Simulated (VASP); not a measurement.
Hf, 2 atoms in the cell. Symmetry: P6_3/mmc, No. 194, hexagonal system. The conventional cell has a = 3.160 Å, b = 3.160 Å, c = 4.996 Å, α = 90.00°, β = 90.00°, γ = 120.00°. Hf (site symmetry -6m2) has 12 Hf at 3.09 to 3.16 Å within 4.1 Å. 

- Program: VASP 6.6.1
- Task: single point
- Functional: PBEsol
- Potentials or basis: VASP PAW PBE potentials, release 64 (Hf_pv)
- Cutoff: 500 eV
- k mesh: 15 × 15 × 8
- Occupations: gaussian, width 0.1 eV
- Spin: no spin polarisation
- Dipole correction: no
- Further INCAR settings: ALGO = Normal; EDIFF = 1e-06; NBANDS = 17

Potentials or basis: VASP PAW PBE potentials, release 64 (Hf_pv).

The run is started by

```sh
$ cat potpaw_PBE.64/Hf_pv/POTCAR > POTCAR
$ mpirun -np 1 vasp_std > vasp.out
```

Hardware: 1 thread of Intel Xeon 8481C (shared host).

Q: How long does it take, and how much memory?

A: Wall time 67 s on 1 thread of Intel Xeon 8481C, on a shared host, peak memory 0.21 GiB. Counts: scf iterations 12, k points 135.
